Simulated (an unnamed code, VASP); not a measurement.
One calculation of GaSb3, two programs

File INCAR:

```
PREC = Accurate ; ENCUT = 520
EDIFF = 1E-6 ; ISMEAR = 0
SIGMA = 0.15 ; LREAL = F
LASPH = T ; NELM = 100
ALGO = Normal ; ISIF = 2
LWAVE = F ; LCHARG = F
GGA = CA ; NBANDS = 22
```

File KPOINTS:

```
Automatic mesh
0
Gamma
  10 10 10
```

Contents of POSCAR:

```
GaSb3
1.0
    0.0000000000      3.5575375855      3.8545919739
    3.5575375855      0.0000000000      3.8545919739
    3.5575375855      3.5575375855      0.0000000000
Ga Sb
1 3
Direct
    0.0000000000      0.0000000000      0.0000000000
    0.2500000000      0.2500000000      0.2500000000
    0.7500000000      0.7500000000      0.7500000000
    0.5000000000      0.5000000000      0.5000000000
```

Input for the unnamed code:

```yaml
crystal:
  lattice:
    - [0.0, 3.5575375855, 3.8545919739]
    - [3.5575375855, 0.0, 3.8545919739]
    - [3.5575375855, 3.5575375855, 0.0]
  atoms:
    - { symbol: Ga, position: [0.0, 0.0, 0.0] }
    - { symbol: Sb, position: [0.25, 0.25, 0.25] }
    - { symbol: Sb, position: [0.75, 0.75, 0.75] }
    - { symbol: Sb, position: [0.5, 0.5, 0.5] }
basis:
  ecutwfc: 420
kpoints:
  mp_grid: { grid: [10, 10, 10] }
hamiltonian:
  xc: lda
  pseudopotentials: { kind: paw, paw: { folder: soft_1 } }
scf:
  occupations: { method: gaussian, width: 0.15 }
output:
  forces: true
  stress: true
  eigenvalues: true
```

Alike in both runs: task single point; functional LDA; k mesh 10 × 10 × 10; occupations gaussian, width 0.15 eV; no spin polarisation.

```csv
,VASP,unnamed code
version,VASP 6.6.1,unnamed code
potentials or method,"VASP PAW LDA potentials, release 64 (Ga_d, Sb), cutoff 520 eV","scalar-relativistic, plane waves, PAW"
valence electrons in the cell,28,58
```

|  | VASP | unnamed code | unnamed code less VASP |
| --- | --- | --- | --- |
| gap on the k mesh at the Fermi level (eV) | none | none | - |
| pressure (GPa) | -1.2 | -1.3 | -0.09 |
| traceless stress, the component that is largest in VASP (GPa) | -1.57 | -1.54 | +0.032 |

LDA's correlation is that of Perdew and Zunger in VASP and of Perdew and Wang (1992) in the unnamed code. A gap of «none» marks a metal or a gap that the smearing closes. VASP's potentials hold 28 valence electrons a cell and the unnamed code's 58, so a difference there can come from the potentials and not from the codes.

Neither program's run includes spin-orbit coupling.

Time and hardware:

- unnamed code: 18 s of wall time on 2 threads of an Arm Neoverse N1, started by `dft run input.yaml --threads 2 --pin off --max-ram 4096MiB --backend cpu --events-out ev --progress --plain --runs-dir out`.

Each time is that of a single run on a host shared with other jobs, which can slow it. A time includes anything else that the run computed. The unnamed code was a development build. These times show the scale of the cost.
